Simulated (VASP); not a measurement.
# InAs (F-43m) in VASP: notebook

Runs on InAs. Level: PBEsol. Tasks: relaxation of cell and atoms, single point.

Program: VASP 6.6.1. These are calculated values, not measurements. Logs are shortened: lines on timing, memory, paths and dates and some standing lists are left out, and cuts for length are marked.

### 1 The cell of the first run

The structure is cubic, space group F-43m (No. 216). The conventional cell has a = 5.880 Å, b = 5.880 Å, c = 5.880 Å, α = 90.00°, β = 90.00°, γ = 90.00°. In (site symmetry -43m) has 4 As at 2.55 Å within 3.4 Å. Within 3.4 Å of As (site symmetry -43m) lie 4 In at 2.55 Å.

### 2 Relaxation of cell and atoms, PBEsol, target pressure 3 GPa, at which the enthalpy is minimised

The input, INCAR:

```
PREC     = Accurate       # precision mode
ENCUT    = 500            # plane-wave cutoff, eV
EDIFF    = 1E-7           # SCF threshold, eV
ISMEAR   = 0              # smearing method
SIGMA    = 0.01           # smearing width, eV
LREAL    = False          # projectors in reciprocal space
LASPH    = True           # aspherical terms in the spheres
NELM     = 120            # most SCF steps
ALGO     = Normal         # electronic algorithm
ISIF     = 3              # what is computed and relaxed
LWAVE    = False          # write WAVECAR
LCHARG   = False          # write CHGCAR
GGA      = PS             # functional
IBRION   = 2              # ionic algorithm
NSW      = 70             # ionic steps
EDIFFG   = -0.004         # ionic threshold
PSTRESS  = 30.0         
GGA_COMPAT= False        
NELMIN   = 4
```

The input, KPOINTS:

```
Automatic mesh
0
Gamma
  10 10 10
```

The input, POSCAR:

```
InAs
1.0
    0.0000000000      2.9401628143      2.9401628143
    2.9401628143      0.0000000000      2.9401628143
    2.9401628143      2.9401628143      0.0000000000
In As
1 1
Direct
    0.0000000000      0.0000000000      0.0000000000
    0.2500000000      0.2500000000      0.2500000000
```

Potentials or basis: VASP PAW PBE potentials, release 64 (In_d, As).

The run is started by

```bash
cat potpaw_PBE.64/In_d/POTCAR potpaw_PBE.64/As/POTCAR > POTCAR
mpirun -np 1 vasp_std > vasp.out
```

OUTCAR:

```text
PREC = Accurate
   ENCUT = 500
   EDIFF = 1E-7
   ISMEAR = 0
   LREAL = False
   LASPH = True
   NELM = 120
   ISIF = 3
   GGA = PS
   IBRION = 2
   NSW = 70
   EDIFFG = -0.004
   PSTRESS = 30.0
   NELMIN = 4

 ion  position               nearest neighbor table
   1  0.000  0.000  0.000-   2 2.55   2 2.55   2 2.55   2 2.55
   2  0.250  0.250  0.250-   1 2.55   1 2.55   1 2.55   1 2.55

  LATTYP: Found a face centered cubic cell.
 ALAT       =     5.8803256286

  Lattice vectors:

 A1 = (   0.0000000000,   2.9401628143,   2.9401628143)
 A2 = (   2.9401628143,   0.0000000000,   2.9401628143)
 A3 = (   2.9401628143,   2.9401628143,   0.0000000000)

Analysis of symmetry for initial positions (statically):
=====================================================================
 Subroutine PRICEL returns:
 Original cell was already a primitive cell.

 Routine SETGRP: Setting up the symmetry group for a
 face centered cubic supercell.

 Subroutine GETGRP returns: Found 24 space group operations
 (whereof 24 operations were pure point group operations)
 out of a pool of 48 trial point group operations.

The static configuration has the point symmetry T_d .

Analysis of symmetry for dynamics (positions and initial velocities):
=====================================================================
 Subroutine PRICEL returns:
 Original cell was already a primitive cell.

 Routine SETGRP: Setting up the symmetry group for a
 face centered cubic supercell.

 Subroutine GETGRP returns: Found 24 space group operations
 (whereof 24 operations were pure point group operations)
 out of a pool of 48 trial point group operations.

The dynamic configuration has the point symmetry T_d .

 Subroutine INISYM returns: Found 24 space group operations
 (whereof 24 operations are pure point group operations),
 and found     1 'primitive' translations

----------------------------------------------------------------------------------------

                                     Primitive cell

  volume of cell :      50.8328

  direct lattice vectors                    reciprocal lattice vectors
     0.000000000  2.940162814  2.940162814    -0.170058610  0.170058610  0.170058610
     2.940162814  0.000000000  2.940162814     0.170058610 -0.170058610  0.170058610
     2.940162814  2.940162814  0.000000000     0.170058610  0.170058610 -0.170058610

  length of vectors
     4.158018128  4.158018128  4.158018128     0.294550152  0.294550152  0.294550152

  position of ions in fractional coordinates (direct lattice)
     0.000000000  0.000000000  0.000000000
     0.250000000  0.250000000  0.250000000

  ion indices of the primitive-cell ions
   primitive index   ion index
                 1           1
                 2           2

----------------------------------------------------------------------------------------

 KPOINTS: Automatic mesh

Automatic generation of k-mesh.
 Grid dimensions read from file:
 generate k-points for:   10   10   10

 Generating k-lattice:

  Cartesian coordinates                     Fractional coordinates (reciprocal lattice)
    -0.017005861  0.017005861  0.017005861     0.100000000  0.000000000  0.000000000
     0.017005861 -0.017005861  0.017005861     0.000000000  0.100000000  0.000000000
     0.017005861  0.017005861 -0.017005861     0.000000000  0.000000000  0.100000000

  Length of vectors
     0.029455015  0.029455015  0.029455015

  Shift w.r.t. Gamma in fractional coordinates (k-lattice)
     0.000000000  0.000000000  0.000000000

 Subroutine IBZKPT returns following result:
 ===========================================

 Found     47 irreducible k-points:

 Following reciprocal coordinates:
            Coordinates               Weight
  0.000000  0.000000  0.000000      1.000000
  0.100000  0.000000  0.000000      8.000000
  0.200000  0.000000  0.000000      8.000000
  0.300000  0.000000  0.000000      8.000000
  0.400000  0.000000  0.000000      8.000000
  0.500000  0.000000  0.000000      4.000000
[... 16 lines left out ...]
  0.300000  0.300000  0.000000      6.000000
  0.400000  0.300000  0.000000     24.000000
 [... further k-points ...]
   k-points           NKPTS =     47   k-points in BZ     NKDIM =     47   number of bands    NBANDS=     13
   number of dos      NEDOS =    301   number of ions     NIONS =      2
   total plane-waves  NPLWV =  27000
   dimension x,y,z NGX =    30 NGY =   30 NGZ =   30
   dimension x,y,z NGXF=    60 NGYF=   60 NGZF=   60
   ions per type =               1   1
   NGX,Y,Z   is equivalent  to a cutoff of  11.99, 11.99, 11.99 a.u.
   NGXF,Y,Z  is equivalent  to a cutoff of  23.99, 23.99, 23.99 a.u.
 SYSTEM =  unknown system
   PREC   = accura    normal or accurate (medium, high low for compatibility)
   ISTART =      0    job   : 0-new  1-cont  2-samecut
   ICHARG =      2    charge: 1-file 2-atom 10-const
   ISPIN  =      1    spin polarized calculation?
   LNONCOLLINEAR =      F non collinear calculations
   LSORBIT =      F    spin-orbit coupling
   LASPH  =      T    aspherical Exc in radial PAW
   ENCUT  =  500.0 eV  36.75 Ry    6.06 a.u.   7.58  7.58  7.58*2*pi/ulx,y,z
   NELM   =    120;   NELMIN=  4; NELMDL= -5     # of ELM steps
   EDIFF  = 0.1E-06   stopping-criterion for ELM
   LREAL  =      F    real-space projection
   EDIFFG = -.4E-02   stopping-criterion for IOM
   NSW    =     70    number of steps for IOM
   IBRION =      2    ionic relax: 0-MD 1-quasi-New 2-CG
   NFREE  =      1    steps in history (QN), initial steepest desc. (CG)
   ISIF   =      3    stress and relaxation
   ISYM   =      2    0-nonsym 1-usesym 2-fastsym
   POTIM  = 0.5000    time-step for ionic-motion
   TEBEG  =    0.0;   TEEND  =   0.0 temperature during run
   PSTRESS=   30.0 pullay stress
   NELECT =      18.0000    total number of electrons
   NUPDOWN=      -1.0000    fix difference up-down
   EMIN   =  10.00;   EMAX   =-10.00  energy-range for DOS
   EFERMI =   0.00;   METHOD = LEGACY
   ISMEAR =     0;   SIGMA  =   0.01  broadening in eV -4-tet -1-fermi 0-gaus
   EFERMI_NEDOS =   21; number of points for ismear=-14 and -15
   IALGO  =     38    algorithm
   IMIX   =      4    mixing-type and parameters
     AMIX     =   0.40;   BMIX     =  1.00
     AMIX_MAG =   1.60;   BMIX_MAG =  1.00
  volume/ion in A,a.u.               =      25.42       171.52
  Fermi-wavevector in a.u.,A,eV,Ry     =   1.158202  2.188684 18.251287  1.341432
  Thomas-Fermi vector in A             =   2.294806
   LORBIT       =      0    0 simple, 1 ext, 2 COOP (PROOUT), +10 PAW based schemes
   GGA     = PS    functional components
   LHFCALC =     F    Hartree Fock is set to
   AEXX    =    0.0000 exact exchange contribution
   IVDW    =     0    specifies the selected vdW correction
   LEPSILON=     F    determine dielectric tensor
   LRPA    =     F    only Hartree local field effects (RPA)
 conjugate gradient relaxation of ions
 non-spin polarized calculation
 Gauss-broadening in eV      SIGMA  =   0.01
  energy-cutoff  :      500.00
  volume of cell :       50.83
 maximum number of plane-waves:      1308
   NGX = 15   NGY = 15   NGZ = 15

--------------------------------------- Ionic step        1  -------------------------------------------

 number of electron      18.0000005 magnetization

 Free energy of the ion-electron system (eV)
  ---------------------------------------------------
  ext. energy  EPLUGINS =         0.00000000
  ---------------------------------------------------
  free energy    TOTEN  =        -8.36885955 eV

  energy without entropy =       -8.36885955  energy(sigma->0) =       -8.36885955

------------------------ aborting loop because EDIFF is reached ----------------------------------------

  FORCE on cell =-STRESS in cart. coord.  units (eV):
  Direction    XX          YY          ZZ          XY          YZ          ZX
  --------------------------------------------------------------------------------------
  -------------------------------------------------------------------------------------
  Total        2.3793680      2.3793680      2.3793680      0.0000000      0.0000000     -0.0000000
  in kB       74.9942673     74.9942673     74.9942673      0.0000000      0.0000000     -0.0000000
  external PRESSURE =      44.9942673 kB  Pullay stress =      30.0000000 kB

 VOLUME and BASIS-vectors are now :
 -----------------------------------------------------------------------------
  energy-cutoff  :      500.00
  volume of cell :       50.83
      direct lattice vectors                 reciprocal lattice vectors
     0.000000000  2.940162814  2.940162814    -0.170058610  0.170058610  0.170058610
     2.940162814  0.000000000  2.940162814     0.170058610 -0.170058610  0.170058610
     2.940162814  2.940162814  0.000000000     0.170058610  0.170058610 -0.170058610
[... 8 lines left out ...]
  FREE ENERGIE OF THE ION-ELECTRON SYSTEM (eV)
  ---------------------------------------------------
  free  energy   TOTEN  =        -8.3688595539 eV

  energy  without entropy=       -8.3688595539  energy(sigma->0) =       -8.36885955

  enthalpy is  TOTEN    =        -7.4170395900 eV   P V=        0.9518199639

--------------------------------------- Ionic step        2  -------------------------------------------

 number of electron      18.0000011 magnetization

 E-fermi :   4.1986     XC(G=0):  -9.2070

 val. band max:        4.1955901211   @ k =   0.0000   0.0000   0.0000
 cond. band min:       5.0323486573   @ k =   0.5000   0.0000   0.0000
 fundamental gap:      0.8367585362
 Fermi energy:         4.1986356265

 k-point     1 :       0.0000    0.0000    0.0000
  band No.  band energies     occupation
      1     -10.1012      2.00000
      2     -10.1012      2.00000
      3     -10.1012      2.00000
      4      -9.9805      2.00000
      5      -9.9805      2.00000
      6      -7.5811      2.00000
      7       3.8237      2.00000
      8       4.1956      1.33334
      9       4.1956      1.33334
     10       4.1956      1.33331
     11       8.0441      0.00000
     12       8.0441      0.00000
     13       8.0441      0.00000

 k-point     2 :       0.1000    0.0000    0.0000
  band No.  band energies     occupation
      1     -10.1139      2.00000
      2     -10.0976      2.00000
      3     -10.0976      2.00000
      4      -9.9806      2.00000
      5      -9.9806      2.00000
      6      -7.4793      2.00000
      7       2.6198      2.00000
      8       4.0693      2.00000
      9       4.0693      2.00000
     10       5.0409      0.00000
     11       8.0895      0.00000
[... 383 lines left out ...]
  FREE ENERGIE OF THE ION-ELECTRON SYSTEM (eV)
  ---------------------------------------------------
  free  energy   TOTEN  =        -8.4887092326 eV

  energy  without entropy=       -8.4886938063  energy(sigma->0) =       -8.48870152

  enthalpy is  TOTEN    =        -7.4351387009 eV   P V=        1.0535705317

--------------------------------------- Ionic step        3  -------------------------------------------

 number of electron      17.9999988 magnetization

 Free energy of the ion-electron system (eV)
  ---------------------------------------------------
  ext. energy  EPLUGINS =         0.00000000
  ---------------------------------------------------
  free energy    TOTEN  =        -8.46525307 eV

  energy without entropy =       -8.46523765  energy(sigma->0) =       -8.46524536

 E-fermi :   4.6466     XC(G=0):  -9.3994

 val. band max:        4.6435654734   @ k =   0.0000   0.0000   0.0000
 cond. band min:       5.5739621191   @ k =   0.5000   0.0000   0.0000
 fundamental gap:      0.9303966457
 Fermi energy:         4.6466109887

 k-point     1 :       0.0000    0.0000    0.0000
  band No.  band energies     occupation
      1      -9.7475      2.00000
      2      -9.7475      2.00000
      3      -9.7475      2.00000
      4      -9.6080      2.00000
      5      -9.6080      2.00000
      6      -7.4218      2.00000
      7       4.4941      2.00000
      8       4.6436      1.33334
      9       4.6436      1.33334
     10       4.6436      1.33331
     11       8.5091      0.00000
     12       8.5091      0.00000
     13       8.5091      0.00000

 k-point     2 :       0.1000    0.0000    0.0000
  band No.  band energies     occupation
      1      -9.7632      2.00000
      2      -9.7432      2.00000
      3      -9.7432      2.00000
      4      -9.6082      2.00000
      5      -9.6082      2.00000
      6      -7.3113      2.00000
      7       3.1186      2.00000
      8       4.5072      2.00000
      9       4.5072      2.00000
     10       5.6236      0.00000
     11       8.5770      0.00000
[... 376 lines left out ...]
 POSITION                                       TOTAL-FORCE (eV/Angst)
 -----------------------------------------------------------------------------------
      0.00000      0.00000      0.00000         0.000000      0.000000     -0.000000
      1.49856      1.49856      1.49856        -0.000000     -0.000000      0.000000
 -----------------------------------------------------------------------------------
    total drift:                               -0.000000     -0.000000     -0.000000

  FREE ENERGIE OF THE ION-ELECTRON SYSTEM (eV)
  ---------------------------------------------------
  free  energy   TOTEN  =        -8.4652530747 eV

  energy  without entropy=       -8.4652376485  energy(sigma->0) =       -8.46524536

  enthalpy is  TOTEN    =        -7.4570331683 eV   P V=        1.0082199064

 reached required accuracy - stopping structural energy minimisation
```

It took 75 s on 1 thread of Intel Xeon (Emerald Rapids), shared host; peak memory 0.19 GiB.

Results:

- Free energy: -8.4653 eV
- Relaxed volume: 26.92 Å³/atom
- Relaxed cell: a = 4.239 Å, b = 4.239 Å, c = 4.239 Å, α = 60.00°, β = 60.00°, γ = 60.00°
- Space group after relaxing (to 0.1 Å): F-43m (No. 216)
- Energy change on relaxing (the run minimises the enthalpy): -48.2 meV/atom
- Ionic steps: 3
- Pressure after relaxing: 3.0 GPa
- Band gap on the k mesh: zero (filled and empty bands touch)

The path:
```tsv
step	energy change (eV)	largest force (eV/Å)	pressure (GPa)	volume (Å³)
1	0.0000	0.0000	7.50	50.83
2	-0.1198	0.0000	0.23	56.27
3	-0.0964	0.0000	3.00	53.84
```

Final structure:
```
CELL_PARAMETERS angstrom
0.00000 2.99713 2.99713
2.99713 0.00000 2.99713
2.99713 2.99713 0.00000
ATOMIC_POSITIONS crystal
In 0.00000 0.00000 0.00000
As 0.25000 0.25000 0.25000
```

Caveat: the cell is relaxed towards a set pressure, so the run minimises the enthalpy, not the energy; semilocal functionals underestimate gaps, and a narrow one can read as zero; the PAW data sets were made with another functional, which shifts forces and pressure a little; spin-orbit coupling is left out, which moves the levels of the heavy elements. Zero-point motion and thermal expansion aren't in these numbers.

### 3 Relaxation of cell and atoms, PBEsol, target pressure 1e-06 GPa, at which the enthalpy is minimised

This run uses another cell than the first one, of 28.24 Å³/atom.

The input, INCAR:

```
PREC = Accurate
ENCUT = 500
EDIFF = 1E-7
ISMEAR = 0
SIGMA = 0.1
LREAL = False
LASPH = True
NELM = 120
ALGO = Normal
ISIF = 3
LWAVE = False
LCHARG = False
GGA = PS
IBRION = 2
NSW = 70
EDIFFG = -0.004
PSTRESS = 9.999999999999999e-06
GGA_COMPAT = False
NELMIN = 4
```

The input, KPOINTS:

```
regular mesh
0
Gamma
  10 10 10
```

The input, POSCAR:

```
InAs
1.0
    0.0000000000      3.0453321810      3.0453321810
    3.0453321810      0.0000000000      3.0453321810
    3.0453321810      3.0453321810      0.0000000000
In As
1 1
Direct
    0.0000000000      0.0000000000      0.0000000000
    0.2500000000      0.2500000000      0.2500000000
```

Potentials or basis: VASP PAW PBE potentials, release 64 (In_d, As).

The run is started by

```bash
cat potpaw_PBE.64/In_d/POTCAR potpaw_PBE.64/As/POTCAR > POTCAR
mpirun -np 1 vasp_std > vasp.out
```

Run time: 44 s. Hardware: 1 thread of Intel Xeon 8481C, shared host; peak memory 0.19 GiB.

It converged, with:

| Property | Result |
| --- | --- |
| Free energy | -8.4900 eV |
| Pressure after relaxing | 0.0 GPa |
| Band gap on the k mesh | zero (filled and empty bands touch) |

Final structure:
```
In As
1.0
     0.00000    3.04533    3.04533
     3.04533    0.00000    3.04533
     3.04533    3.04533    0.00000
In As
1 1
Cartesian
  0.0000 0.0000 0.0000
  1.5227 1.5227 1.5227
```

Levels at points of the mesh, in eV from the Fermi level:
| k point | band 7 | band 8 | band 9 | band 10 | band 11 | band 12 |
| --- | --- | --- | --- | --- | --- | --- |
| (0.00, 0.00, 0.00) | -0.43 | -0.04 | -0.04 | -0.04 | 3.80 | 3.80 |
| (0.50, 0.00, 0.00) | -5.75 | -1.01 | -1.01 | 0.79 | 4.57 | 4.57 |
| (0.50, 0.50, 0.00) | -5.83 | -2.32 | -2.32 | 1.43 | 1.93 | 8.90 |

Caveat: the relaxation stopped at its first step, so nothing moved; the cell is relaxed towards a set pressure, so the run minimises the enthalpy, not the energy; semilocal functionals underestimate gaps, and a narrow one can read as zero; the PAW data sets were made with another functional, which shifts forces and pressure a little; spin-orbit coupling is left out, which moves the levels of the heavy elements.

### 4 Single point, PBEsol

This run uses another cell than the first one, of 26.92 Å³/atom.

The input, INCAR:

```
PREC = Accurate ; ENCUT = 500
EDIFF = 1E-6 ; ISMEAR = 0
SIGMA = 0.01 ; LREAL = False
LASPH = True ; NELM = 120
ALGO = Normal ; ISIF = 2
LWAVE = False ; LCHARG = False
GGA = PS ; NBANDS = 16
GGA_COMPAT = False
```

The input, KPOINTS:

```
Automatic mesh
0
Gamma
  10 10 10
```

The input, POSCAR:

```
InAs
1.0
    0.0000000000      2.9969006236      2.9969006236
    2.9969006236      0.0000000000      2.9969006236
    2.9969006236      2.9969006236      0.0000000000
In As
1 1
Direct
    0.0000000000      0.0000000000      0.0000000000
    0.2500000000      0.2500000000      0.2500000000
```

The run is started by

```bash
cat potpaw_PBE.64/In_d/POTCAR potpaw_PBE.64/As/POTCAR > POTCAR
mpirun -np 1 vasp_std > vasp.out
```

Wall time 32 s (1 thread of Intel Xeon 8481C, shared host); peak memory 0.19 GiB.

The run converged. Its results:

* Free energy: -8.4656 eV
* Pressure: 3.0 GPa
* Band gap on the k mesh: zero (filled and empty bands touch)

Levels at points of the mesh, in eV from the Fermi level:
```
           k point  band 5  band 6  band 7  band 8  band 9  band 10  band 11  band 12  band 13  band 14
(0.00, 0.00, 0.00)  -14.25  -12.07   -0.15    0.00    0.00     0.00     3.86     3.86     3.86     7.42
(0.50, 0.00, 0.00)  -14.25  -10.50   -5.96   -1.04   -1.04     0.93     4.63     4.63     6.74     9.05
(0.50, 0.50, 0.00)  -14.23   -9.92   -6.00   -2.44   -2.44     1.39     1.98     9.25     9.40     9.40
```

Caveat: semilocal functionals underestimate gaps, and a narrow one can read as zero; the PAW data sets were made with another functional, which shifts forces and pressure a little; spin-orbit coupling is left out, which moves the levels of the heavy elements.

(Continued in part 2 of 2.)

The gap in the log of VASP goes by the Fermi energy; the results here count the filled bands.